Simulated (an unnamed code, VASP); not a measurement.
**HfC: VASP beside the unnamed code**

The input INCAR:

```
SYSTEM = HfC
  PREC = Accurate
  ENCUT = 520
  EDIFF = 1E-6
  ISMEAR = -1
  SIGMA = 0.05
  LREAL = .False.
  LASPH = .True.
  NELM = 60
  ALGO = Normal
  ISIF = 2
  LWAVE = .False.
  LCHARG = .False.
  GGA = PS
  NBANDS = 14
```

File KPOINTS:

```
regular mesh
0
Gamma
  15 15 15
  0 0 0
```

File POSCAR:

```
HfC
1.0
    0.0000000000      2.3250000000      2.2552500000
    2.3250000000      0.0000000000      2.2552500000
    2.3250000000      2.3250000000      0.0000000000
Hf C
1 1
Direct
    0.5000000000      0.5000000000      0.5000000000
    0.0000000000      0.0000000000      0.0000000000
```

Input for the unnamed code:

```yaml
crystal:
  lattice:
    - [0.0, 2.325, 2.25525]
    - [2.325, 0.0, 2.25525]
    - [2.325, 2.325, 0.0]
  atoms:
    - { symbol: Hf, position: [0.5, 0.5, 0.5] }
    - { symbol: C, position: [0.0, 0.0, 0.0] }
kpoints:
  mp_grid: { grid: [15, 15, 15] }
  band_path:
    path:
      - [0.0, 0.0, 0.0]
      - [0.0, 0.5, 0.5]
      - [0.25, 0.75, 0.5]
      - [0.0, 0.5, 0.0]
      - [0.0, 0.0, 0.0]
      - [0.5, 0.5, 0.0]
      - [0.3828515251, 0.6171484749, 0.0]
      - [-0.3828515251, 0.3828515251, 0.0]
      - [0.0, 0.0, 0.0]
    npoints: 5
scf:
  occupations: { method: fermi_dirac, width: 0.05 }
hamiltonian:
  xc: pbesol
  pseudopotentials: { kind: all_electron, lapw: { basis_error: 0.001 } }
output:
  forces: true
  stress: true
  eigenvalues: true
```

Change from the starting cell: zz strain of -3 %.

Alike in both runs: task single point; functional PBEsol; k mesh 15 × 15 × 15; occupations fermi-dirac, width 0.05 eV; no spin polarisation.

|  | VASP | unnamed code |
| --- | --- | --- |
| version | VASP 6.6.1 | unnamed code |
| potentials or method | VASP PAW PBE potentials, release 64 (Hf_pv, C), cutoff 520 eV | all-electron LAPW, scalar-relativistic |

VASP gave:

* pressure (GPa): 0.8
* traceless stress, the component that is largest in VASP (GPa): 9.40

Q: Which values does the unnamed code return?

A: Pressure (GPa): 1.1; traceless stress, the component that is largest in VASP (GPa): 9.22.

VASP's potentials were made for PBE, not for PBEsol. The unnamed code ran all-electron here, and VASP with PAW potentials.

Spin-orbit coupling is off throughout.

Time and hardware:

- unnamed code: 78 s of wall time on 1 thread of an Arm Neoverse V1, started by `dft run input.yaml --threads 1 --pin off --max-ram 3072MiB --backend cpu --events-out ev --progress --plain --runs-dir out`.

Each time is that of a single run on a host shared with other jobs, which can slow it. A run may also have computed things that aren't shown. The unnamed code was a development build.
